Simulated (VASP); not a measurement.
Rh:

```xyz
1
Lattice="0.0000 1.9138 1.9138 1.9138 0.0000 1.9138 1.9138 1.9138 0.0000" Properties=species:S:1:pos:R:3 pbc="T T T"
Rh    0.0000    0.0000    0.0000
```

Base run:

| Quantity | Value |
| --- | --- |
| Program | VASP 6.6.1 |
| Functional | LDA |
| Potentials or basis | VASP PAW LDA potentials, release 64 (Rh_pv) |
| Cutoff | 520 eV |
| k mesh | 22 × 22 × 22 |
| Occupations | gaussian, width 0.15 eV |
| Spin | collinear spin, ferromagnetic start |
| Starting moments | [0.875] μB |
| Fixed moment | 0.875 μB |

Its results: pressure -9.7 GPa; site moments Rh +0.85 μB.

The run is repeated on the same cell with these changes: fixed moment from 0.875 μB to 0.375 μB; moments at the start from [0.88] to [0.38]. What comes out?

Pressure -14.1 GPa; site moments Rh +0.37 μB.

Caveats: the cell stands under tension; the total moment is fixed, so each spin has its own Fermi level and the state may be an excited one.

Cost: two timed runs behind this (LDA single point) took 44 s of wall time each, on one MPI rank of Intel Xeon 6975P-C (Granite Rapids). Launch command: `mpirun -np 1 vasp_std > vasp.out`. The hosts were shared with other jobs, which can slow a run.
